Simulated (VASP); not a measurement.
# Cu (Cmcm) in VASP: single point with r2SCAN

Aim: the single point of Cu with r2SCAN.

Program: VASP 6.6.1. These are calculated values, not measurements. Logs are shortened: lines on timing, memory, paths and dates and some standing lists are left out, and cuts for length are marked.

**1. The cell of the first run**

The structure is orthorhombic, space group Cmcm (No. 63). Conventional cell: a = 2.439 Å, b = 7.955 Å, c = 2.477 Å, α = 90.00°, β = 90.00°, γ = 90.00°. Cu (site symmetry m2m) has 10 Cu at 2.44 to 2.54 Å within 3.2 Å.

**2. Single point, r2SCAN**

The input, POSCAR:

```
Cu
1.0
    1.2192992016     -3.9775942607      0.0000000000
    1.2192992016      3.9775942607      0.0000000000
    0.0000000000      0.0000000000      2.4770877113
Cu
2
Direct
    0.1338381918      0.8661618082      0.2500000000
    0.8661618082      0.1338381918      0.7500000000
```

The input, INCAR.step1:

```
SYSTEM = Cu
PREC = Accurate
ENCUT = 520
ISMEAR = 0
SIGMA = 0.15
LREAL = .FALSE.
LASPH = .TRUE.
NELM = 100
NBANDS = 18
GGA = PE
ALGO = Normal
EDIFF = 1E-4
LWAVE = .TRUE.
LCHARG = .FALSE.
KPAR = 4
```

The input, INCAR.step2:

```
SYSTEM = Cu
PREC = Accurate
ENCUT = 520
EDIFF = 1E-6
ISMEAR = 0
SIGMA = 0.15
LREAL = .FALSE.
LASPH = .TRUE.
NELM = 100
ALGO = Normal
ISIF = 2
LWAVE = .FALSE.
LCHARG = .FALSE.
METAGGA = R2SCAN
LMIXTAU = .TRUE.
NBANDS = 18
ISTART = 1
KPAR = 4
```

The input, KPOINTS:

```
Automatic mesh
0
G
  26 26 24
  0 0 0
```

Potentials or basis: VASP PAW PBE potentials, release 64 (Cu).

Launch:

```console
> cat potpaw_PBE.64/Cu/POTCAR > POTCAR
> cp INCAR.step1 INCAR
> mpirun -np 4 vasp_std > vasp.out
> cp INCAR.step2 INCAR
> mpirun -np 4 vasp_std > vasp.out
```

OUTCAR:

```text
SYSTEM = Cu
   PREC = Accurate
   ENCUT = 520
   EDIFF = 1E-6
   ISMEAR = 0
   LREAL = .FALSE.
   LASPH = .TRUE.
   NELM = 100
   ISIF = 2
   METAGGA = R2SCAN
   ISTART = 1

 ion  position               nearest neighbor table
   1  0.134  0.866  0.250-   2 2.46   2 2.46   2 2.54   2 2.54   2 2.54   2 2.54
   2  0.866  0.134  0.750-   1 2.46   1 2.46   1 2.54   1 2.54   1 2.54   1 2.54

  LATTYP: Found a base centered orthorhombic cell.
 ALAT       =     2.4385984032
 B/A-ratio  =     3.2621970518
 C/A-ratio  =     1.0157833730

  Lattice vectors:

 A1 = (   1.2192992016,  -3.9775942607,   0.0000000000)
 A2 = (   1.2192992016,   3.9775942607,   0.0000000000)
 A3 = (   0.0000000000,   0.0000000000,   2.4770877113)

Analysis of symmetry for initial positions (statically):
=====================================================================
 Subroutine PRICEL returns:
 Original cell was already a primitive cell.

 Routine SETGRP: Setting up the symmetry group for a
 base centered orthorhombic supercell.

 Subroutine GETGRP returns: Found  8 space group operations
 (whereof  4 operations were pure point group operations)
 out of a pool of  8 trial point group operations.

The static configuration has the point symmetry C_2h.
 The point group associated with its full space group is D_2h.

Analysis of symmetry for dynamics (positions and initial velocities):
=====================================================================
 Subroutine PRICEL returns:
 Original cell was already a primitive cell.

 Routine SETGRP: Setting up the symmetry group for a
 base centered orthorhombic supercell.

 Subroutine GETGRP returns: Found  8 space group operations
 (whereof  4 operations were pure point group operations)
 out of a pool of  8 trial point group operations.

The dynamic configuration has the point symmetry C_2h.
 The point group associated with its full space group is D_2h.

 Subroutine INISYM returns: Found  8 space group operations
 (whereof  4 operations are pure point group operations),
 and found     1 'primitive' translations

----------------------------------------------------------------------------------------

                                     Primitive cell

  volume of cell :      24.0271

  direct lattice vectors                    reciprocal lattice vectors
     1.219299202 -3.977594261  0.000000000     0.410071621 -0.125704123  0.000000000
     1.219299202  3.977594261  0.000000000     0.410071621  0.125704123  0.000000000
     0.000000000  0.000000000  2.477087711     0.000000000  0.000000000  0.403699875

  length of vectors
     4.160282039  4.160282039  2.477087711     0.428905888  0.428905888  0.403699875
[... 82 lines left out ...]
   LREAL  =      F    real-space projection
   EDIFFG = 0.1E-04   stopping-criterion for IOM
   NSW    =      0    number of steps for IOM
   IBRION =     -1    ionic relax: 0-MD 1-quasi-New 2-CG
   NFREE  =      0    steps in history (QN), initial steepest desc. (CG)
   ISIF   =      2    stress and relaxation
   ISYM   =      2    0-nonsym 1-usesym 2-fastsym
   POTIM  = 0.5000    time-step for ionic-motion
   TEBEG  =    0.0;   TEEND  =   0.0 temperature during run
   PSTRESS=    0.0 pullay stress
   NELECT =      22.0000    total number of electrons
   NUPDOWN=      -1.0000    fix difference up-down
   EMIN   =  10.00;   EMAX   =-10.00  energy-range for DOS
   EFERMI =   0.00;   METHOD = LEGACY
   ISMEAR =     0;   SIGMA  =   0.15  broadening in eV -4-tet -1-fermi 0-gaus
   EFERMI_NEDOS =   21; number of points for ismear=-14 and -15
   IALGO  =     38    algorithm
   IMIX   =      4    mixing-type and parameters
     AMIX     =   0.40;   BMIX     =  1.00
     AMIX_MAG =   1.60;   BMIX_MAG =  1.00
  volume/ion in A,a.u.               =      12.01        81.07
  Fermi-wavevector in a.u.,A,eV,Ry     =   1.589699  3.004096 34.383884  2.527144
  Thomas-Fermi vector in A             =   2.688508
   LORBIT       =      0    0 simple, 1 ext, 2 COOP (PROOUT), +10 PAW based schemes
   METAGGA = R2SCAN    functional components
   LHFCALC =     F    Hartree Fock is set to
   AEXX    =    0.0000 exact exchange contribution
   IVDW    =     0    specifies the selected vdW correction
   LEPSILON=     F    determine dielectric tensor
   LRPA    =     F    only Hartree local field effects (RPA)
 non-spin polarized calculation
 Gauss-broadening in eV      SIGMA  =   0.15
  energy-cutoff  :      520.00
  volume of cell :       24.03
 maximum number of plane-waves:       674
   NGX = 15   NGY = 15   NGZ =  9

 number of electron      21.9999989 magnetization

 Free energy of the ion-electron system (eV)
  ---------------------------------------------------
  ext. energy  EPLUGINS =         0.00000000
  ---------------------------------------------------
  free energy    TOTEN  =       -21.34957025 eV

  energy without entropy =      -21.34315881  energy(sigma->0) =      -21.34636453

 E-fermi :   7.1920     XC(G=0): -13.5636

 val. band max:        7.1905044681   @ k =   0.4615   0.4231   0.5000
 cond. band min:       7.1924269419   @ k =  -0.3077   0.2692   0.2500
 fundamental gap:      0.0019224738
 Fermi energy:         7.1919590530

 k-point     1 :       0.0000    0.0000    0.0000
  band No.  band energies     occupation
      1      -2.3222      2.00000
      2       2.0856      2.00000
      3       2.8672      2.00000
      4       3.3545      2.00000
      5       4.0740      2.00000
      6       4.3337      2.00000
[... 481 lines left out ...]
      5       4.1034      2.00000
      6       4.2800      2.00000
[... 10 lines left out ...]
     17      28.8538      0.00000
     18      30.0551      0.00000

 [... further k-points ...]

------------------------ aborting loop because EDIFF is reached ----------------------------------------

  FORCE on cell =-STRESS in cart. coord.  units (eV):
  Direction    XX          YY          ZZ          XY          YZ          ZX
  --------------------------------------------------------------------------------------
  -------------------------------------------------------------------------------------
  Total        0.0974680      0.1034047      0.1348887      0.0000000      0.0000000      0.0000000
  in kB        6.4993576      6.8952309      8.9946459      0.0000000      0.0000000      0.0000000
  external PRESSURE =       7.4630781 kB  Pullay stress =       0.0000000 kB

 VOLUME and BASIS-vectors are now :
 -----------------------------------------------------------------------------
  energy-cutoff  :      520.00
  volume of cell :       24.03
      direct lattice vectors                 reciprocal lattice vectors
     1.219299202 -3.977594261  0.000000000     0.410071621 -0.125704123  0.000000000
     1.219299202  3.977594261  0.000000000     0.410071621  0.125704123  0.000000000
     0.000000000  0.000000000  2.477087711     0.000000000  0.000000000  0.403699875

 POSITION                                       TOTAL-FORCE (eV/Angst)
 -----------------------------------------------------------------------------------
      1.21930      2.91289      0.61927         0.000000      0.009325      0.000000
      1.21930     -2.91289      1.85782         0.000000     -0.009325     -0.000000
 -----------------------------------------------------------------------------------
    total drift:                                0.000000      0.000000      0.000000

  FREE ENERGIE OF THE ION-ELECTRON SYSTEM (eV)
  ---------------------------------------------------
  free  energy   TOTEN  =       -21.3495702533 eV

  energy  without entropy=      -21.3431588058  energy(sigma->0) =      -21.34636453
```

OSZICAR.step1:

```text
N       E                     dE             d eps       ncg     rms          rms(c)
DAV:   1     0.123071723930E+03    0.12307E+03   -0.10502E+04 91642   0.217E+03
DAV:   2    -0.260893480511E+01   -0.12568E+03   -0.11921E+03 85812   0.287E+02
DAV:   3    -0.881911551178E+01   -0.62102E+01   -0.59788E+01 96372   0.865E+01
DAV:   4    -0.888563370748E+01   -0.66518E-01   -0.66472E-01100856   0.962E+00
DAV:   5    -0.888654397378E+01   -0.91027E-03   -0.91023E-03105214   0.973E-01    0.107E+01
DAV:   6    -0.787052194263E+01    0.10160E+01   -0.11195E+01 91932   0.947E+01    0.539E+00
DAV:   7    -0.717861809620E+01    0.69190E+00   -0.22259E+00 92558   0.392E+01    0.736E-01
DAV:   8    -0.716028500659E+01    0.18333E-01   -0.24707E-02121406   0.213E+00    0.525E-01
DAV:   9    -0.715553845409E+01    0.47466E-02   -0.65626E-03103254   0.223E+00    0.640E-02
DAV:  10    -0.715543737463E+01    0.10108E-03   -0.21214E-04 88852   0.198E-01    0.801E-03
DAV:  11    -0.715544586204E+01   -0.84874E-05   -0.60644E-05 52270   0.883E-02
   1 F= -.71554459E+01 E0= -.71520842E+01  d E =-.672332E-02
```

Run time: 22 min. Hardware: 4 MPI ranks of Oxide Virtual Turin-like, shared host; peak memory 0.85 GiB.

What came out:

- Free energy: -21.3496 eV
- Pressure: 0.7 GPa
- Largest force: 0.009 eV/Å
- Band gap on the k mesh: zero (bands 11 and 12 overlap by 5.96 eV)

Forces in eV/Å, atoms in the order of the input:
```
Cu   0.000  0.009  0.000
Cu   0.000 -0.009  0.000
```

Stress tensor (GPa, compression positive):
```
0.65 0.00 0.00
0.00 0.69 0.00
0.00 0.00 0.90
```

Caveat: the PAW data sets were made with another functional, which shifts forces and pressure a little.
